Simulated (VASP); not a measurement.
# TaS2 in VASP: single point with PBE

Aim: the single point of TaS2 with PBE.

Everything below comes from runs of VASP 6.6.1. Logs are shortened: lines on timing, memory, paths and dates and some standing lists are left out, and cuts for length are marked.

**1. The cell of the first run**

The cell holds a slab with vacuum, 3 atoms: a = 3.259 Å, b = 3.259 Å, c = 21.320 Å, α = 90.00°, β = 90.00°, γ = 120.00°.

**2. Single point, PBE**

INCAR reads:

```
SYSTEM = TaS2
ALGO = Normal ; DIPOL = 0.5 0.5 0.430
EDIFF = 1E-6 ; ENCUT = 400
GGA = PE ; GGA_COMPAT = .False.
IDIPOL = 3 ; ISIF = 2
ISMEAR = 0 ; LASPH = .True.
LCHARG = .False. ; LDIPOL = .True.
LREAL = .False. ; LWAVE = .False.
NBANDS = 18 ; NELM = 120
NELMDL = -8 ; PREC = Accurate
SIGMA = 0.04
```

KPOINTS reads:

```
k-points
0
Gamma
  12 12 1
  0 0 0
```

POSCAR reads:

```
TaS2
1.0
    3.2593666036      0.0000000000      0.0000000000
   -1.6296833018      2.8226942789      0.0000000000
    0.0000000000      0.0000000000     21.3200000000
S Ta
2 1
Direct
    0.6666666667      0.3333333333      0.3553284578
    0.6666666667      0.3333333333      0.5039094764
    0.3333333333      0.6666666667      0.4296891824
```

Potentials or basis: VASP PAW PBE potentials, release 64 (S, Ta_pv).

The run is started by

```bash
$ cat potpaw_PBE.64/S/POTCAR potpaw_PBE.64/Ta_pv/POTCAR > POTCAR
$ mpirun -np 1 vasp_std > vasp.out
```

OUTCAR:

```text
SYSTEM = TaS2
   EDIFF = 1E-6
   ENCUT = 400
   GGA = PE
   ISIF = 2
   ISMEAR = 0
   LASPH = .True.
   LREAL = .False.
   NELM = 120
   NELMDL = -8
   PREC = Accurate

 ion  position               nearest neighbor table
   1  0.667  0.333  0.355-   3 2.46   3 2.46   3 2.46
   2  0.667  0.333  0.504-   3 2.46   3 2.46   3 2.46
   3  0.333  0.667  0.430-   2 2.46   2 2.46   2 2.46   1 2.46   1 2.46   1 2.46

  LATTYP: Found a hexagonal cell.
 ALAT       =     3.2593666036
 C/A-ratio  =     6.5411482024

  Lattice vectors:

 A1 = (   3.2593666036,   0.0000000000,   0.0000000000)
 A2 = (  -1.6296833018,   2.8226942789,   0.0000000000)
 A3 = (   0.0000000000,   0.0000000000,  21.3200000000)

Analysis of symmetry for initial positions (statically):
=====================================================================
 Subroutine PRICEL returns:
 Original cell was already a primitive cell.

 Routine SETGRP: Setting up the symmetry group for a
 hexagonal supercell.

 Subroutine GETGRP returns: Found  6 space group operations
 (whereof  6 operations were pure point group operations)
 out of a pool of 24 trial point group operations.

The static configuration has the point symmetry C_3v.

Analysis of symmetry for dynamics (positions and initial velocities):
=====================================================================
 Subroutine PRICEL returns:
 Original cell was already a primitive cell.

 Routine SETGRP: Setting up the symmetry group for a
 hexagonal supercell.

 Subroutine GETGRP returns: Found  6 space group operations
 (whereof  6 operations were pure point group operations)
 out of a pool of 24 trial point group operations.

The dynamic configuration has the point symmetry C_3v.

 Subroutine INISYM returns: Found  6 space group operations
 (whereof  6 operations are pure point group operations),
 and found     1 'primitive' translations

----------------------------------------------------------------------------------------

                                     Primitive cell

  volume of cell :     196.1482

  direct lattice vectors                    reciprocal lattice vectors
     3.259366604  0.000000000  0.000000000     0.306808077  0.177135726  0.000000000
    -1.629683302  2.822694279  0.000000000     0.000000000  0.354271452  0.000000000
     0.000000000  0.000000000 21.320000000     0.000000000  0.000000000  0.046904315

  length of vectors
     3.259366604  3.259366604 21.320000000     0.354271452  0.354271452  0.046904315

  position of ions in fractional coordinates (direct lattice)
     0.666666667  0.333333333  0.355328458
     0.666666667  0.333333333  0.503909476
     0.333333333  0.666666667  0.429689182

  ion indices of the primitive-cell ions
   primitive index   ion index
                 1           1
                 2           2
                 3           3

----------------------------------------------------------------------------------------

 KPOINTS: k-points

Automatic generation of k-mesh.
 Grid dimensions read from file:
 generate k-points for:   12   12    1

 Generating k-lattice:

  Cartesian coordinates                     Fractional coordinates (reciprocal lattice)
     0.025567340  0.014761310  0.000000000     0.083333333 -0.000000000  0.000000000
     0.000000000  0.029522621  0.000000000     0.000000000  0.083333333  0.000000000
     0.000000000  0.000000000  0.046904315     0.000000000  0.000000000  1.000000000

  Length of vectors
     0.029522621  0.029522621  0.046904315

  Shift w.r.t. Gamma in fractional coordinates (k-lattice)
     0.000000000  0.000000000  0.000000000

 Subroutine IBZKPT returns following result:
 ===========================================

 Found     19 irreducible k-points:

 Following reciprocal coordinates:
            Coordinates               Weight
  0.000000  0.000000  0.000000      1.000000
  0.083333  0.000000  0.000000      6.000000
  0.166667  0.000000  0.000000      6.000000
  0.250000  0.000000  0.000000      6.000000
  0.333333  0.000000  0.000000      6.000000
  0.416667  0.000000  0.000000      6.000000
[... 11 lines left out ...]
  0.333333  0.250000  0.000000     12.000000
  0.333333  0.333333  0.000000      2.000000
   k-points           NKPTS =     19   k-points in BZ     NKDIM =     19   number of bands    NBANDS=     18
   number of dos      NEDOS =    301   number of ions     NIONS =      3
   total plane-waves  NPLWV =  80640
   dimension x,y,z NGX =    24 NGY =   24 NGZ =  140
   dimension x,y,z NGXF=    48 NGYF=   48 NGZF=  280
   ions per type =               2   1
   NGX,Y,Z   is equivalent  to a cutoff of  12.24, 12.24, 10.92 a.u.
   NGXF,Y,Z  is equivalent  to a cutoff of  24.48, 24.48, 21.83 a.u.
 SYSTEM =  TaS2
   PREC   = accura    normal or accurate (medium, high low for compatibility)
   ISTART =      0    job   : 0-new  1-cont  2-samecut
   ICHARG =      2    charge: 1-file 2-atom 10-const
   ISPIN  =      1    spin polarized calculation?
   LNONCOLLINEAR =      F non collinear calculations
   LSORBIT =      F    spin-orbit coupling
   LASPH  =      T    aspherical Exc in radial PAW
   ENCUT  =  400.0 eV  29.40 Ry    5.42 a.u.   5.32  5.32 34.77*2*pi/ulx,y,z
   NELM   =    120;   NELMIN=  2; NELMDL= -8     # of ELM steps
   EDIFF  = 0.1E-05   stopping-criterion for ELM
   LREAL  =      F    real-space projection
[... 7 lines left out ...]
   TEBEG  =    0.0;   TEEND  =   0.0 temperature during run
   PSTRESS=    0.0 pullay stress
   NELECT =      23.0000    total number of electrons
   NUPDOWN=      -1.0000    fix difference up-down
   EMIN   =  10.00;   EMAX   =-10.00  energy-range for DOS
   EFERMI =   0.00;   METHOD = LEGACY
   ISMEAR =     0;   SIGMA  =   0.04  broadening in eV -4-tet -1-fermi 0-gaus
   EFERMI_NEDOS =   21; number of points for ismear=-14 and -15
   IALGO  =     38    algorithm
   IMIX   =      4    mixing-type and parameters
     AMIX     =   0.40;   BMIX     =  1.00
     AMIX_MAG =   1.60;   BMIX_MAG =  1.00
  volume/ion in A,a.u.               =      65.38       441.22
  Fermi-wavevector in a.u.,A,eV,Ry     =   0.801289  1.514217  8.735819  0.642065
  Thomas-Fermi vector in A             =   1.908748
   LORBIT       =      0    0 simple, 1 ext, 2 COOP (PROOUT), +10 PAW based schemes
   GGA     = PE    functional components
   LHFCALC =     F    Hartree Fock is set to
   AEXX    =    0.0000 exact exchange contribution
   IVDW    =     0    specifies the selected vdW correction
   LEPSILON=     F    determine dielectric tensor
   LRPA    =     F    only Hartree local field effects (RPA)
 non-spin polarized calculation
 Gauss-broadening in eV      SIGMA  =   0.04
  energy-cutoff  :      400.00
  volume of cell :      196.15
 maximum number of plane-waves:      3597
 NGX is ok and might be reduce to    24
   NGX = 11   NGY = 11   NGZ = 69

 dipolmoment           0.000000      0.000000      0.000333 electrons x Angstroem

 number of electron      22.9999998 magnetization

 dipolmoment           0.000000      0.000000     -0.000363 electrons x Angstroem

 Free energy of the ion-electron system (eV)
  ---------------------------------------------------
  ext. energy  EPLUGINS =         0.00000000
  ---------------------------------------------------
  free energy    TOTEN  =       -23.15813533 eV

  energy without entropy =      -23.15647689  energy(sigma->0) =      -23.15730611

 E-fermi :  -2.7836     XC(G=0):  -3.5291

 val. band max:       -2.7977097600   @ k =   0.2500   0.0000   0.0000
 cond. band min:      -2.6634627961   @ k =   0.3333   0.1667   0.0000
 fundamental gap:      0.1342469639
 Fermi energy:        -2.7836332748

 k-point     1 :       0.0000    0.0000    0.0000
  band No.  band energies     occupation
      1     -37.1572      2.00000
      2     -36.9972      2.00000
      3     -36.9972      2.00000
      4     -16.9048      2.00000
      5     -15.3507      2.00000
      6      -8.5120      2.00000
[... 10 lines left out ...]
     17       2.2239      0.00000
     18       2.8264      0.00000

 k-point     2 :       0.0833    0.0000    0.0000
  band No.  band energies     occupation
      1     -37.1523      2.00000
      2     -37.0231      2.00000
      3     -37.0031      2.00000
      4     -16.7979      2.00000
      5     -15.3163      2.00000
      6      -8.3811      2.00000
[... 10 lines left out ...]
     17       2.6169      0.00000
     18       2.9619      0.00000

 k-point     3 :       0.1667    0.0000    0.0000
  band No.  band energies     occupation
      1     -37.1389      2.00000
      2     -37.0932      2.00000
      3     -37.0191      2.00000
      4     -16.4952      2.00000
      5     -15.2188      2.00000
      6      -8.0258      2.00000
[... 10 lines left out ...]
     17       3.1878      0.00000
     18       3.3463      0.00000

 k-point     4 :       0.2500    0.0000    0.0000
  band No.  band energies     occupation
      1     -37.1874      2.00000
      2     -37.1205      2.00000
      3     -37.0410      2.00000
      4     -16.0505      2.00000
      5     -15.0765      2.00000
      6      -7.6444      2.00000
[... 270 lines left out ...]
      4     -15.0073      2.00000
      5     -14.7294      2.00000
      6      -7.8386      2.00000
[... 10 lines left out ...]
     17       4.4941      0.00000
     18       5.4442      0.00000

 k-point    18 :       0.3333    0.2500    0.0000
  band No.  band energies     occupation
      1     -37.3067      2.00000
      2     -37.1930      2.00000
      3     -37.0769      2.00000
      4     -14.7861      2.00000
      5     -14.6515      2.00000
      6      -7.8068      2.00000
[... 10 lines left out ...]
     17       4.0542      0.00000
     18       5.3234      0.00000

 k-point    19 :       0.3333    0.3333    0.0000
  band No.  band energies     occupation
      1     -37.2781      2.00000
      2     -37.2373      2.00000
      3     -37.0745      2.00000
      4     -14.7058      2.00000
      5     -14.6185      2.00000
      6      -7.8373      2.00000
[... 10 lines left out ...]
     17       4.3265      0.00000
     18       4.7493      0.00000

------------------------ aborting loop because EDIFF is reached ----------------------------------------

 vacuum level on the upper side and lower side of the slab       (xc-potential included)        -0.206        -0.199

  FORCE on cell =-STRESS in cart. coord.  units (eV):
  Direction    XX          YY          ZZ          XY          YZ          ZX
  --------------------------------------------------------------------------------------
  -------------------------------------------------------------------------------------
  Total        2.5168573      2.5168573      0.2940969      0.0000000      0.0000000     -0.0000000
  in kB       20.5581921     20.5581921      2.4022419      0.0000000      0.0000000     -0.0000000
  external PRESSURE =      14.5062087 kB  Pullay stress =       0.0000000 kB

 VOLUME and BASIS-vectors are now :
 -----------------------------------------------------------------------------
  energy-cutoff  :      400.00
  volume of cell :      196.15
      direct lattice vectors                 reciprocal lattice vectors
     3.259366604  0.000000000  0.000000000     0.306808077  0.177135726  0.000000000
    -1.629683302  2.822694279  0.000000000     0.000000000  0.354271452  0.000000000
     0.000000000  0.000000000 21.320000000     0.000000000  0.000000000  0.046904315

 POSITION                                       TOTAL-FORCE (eV/Angst)
 -----------------------------------------------------------------------------------
      1.62968      0.94090      7.57560        -0.000000      0.000000     -0.082090
      1.62968      0.94090     10.74335         0.000000     -0.000000      0.119754
     -0.00000      1.88180      9.16097        -0.000000      0.000000     -0.037664
 -----------------------------------------------------------------------------------
    total drift:                               -0.000000      0.000000     -0.000701

  FREE ENERGIE OF THE ION-ELECTRON SYSTEM (eV)
  ---------------------------------------------------
  free  energy   TOTEN  =       -23.1581353282 eV

  energy  without entropy=      -23.1564768895  energy(sigma->0) =      -23.15730611

 vacuum level on the upper side and lower side of the slab         2.935         2.941
```

Run time: 67 s. Hardware: 1 thread of Intel Xeon 8481C, shared host; peak memory 0.26 GiB.

Results:

```
Free energy            : -23.1581 eV
Largest force          : 0.120 eV/Å
Band gap on the k mesh : zero (an odd number of electrons rules out a gap without spin polarisation)
```

Forces in eV/Å, atoms in the order of the input:
```
S    0.000  0.000 -0.082
S    0.000  0.000  0.120
Ta   0.000  0.000 -0.038
```

Caveat: spin-orbit coupling is left out, which moves the levels of the heavy elements; an odd number of electrons without spin polarisation forces a metal; a magnetic or distorted state may lie lower.

The gap in the log of VASP goes by the Fermi energy; the results here count the filled bands.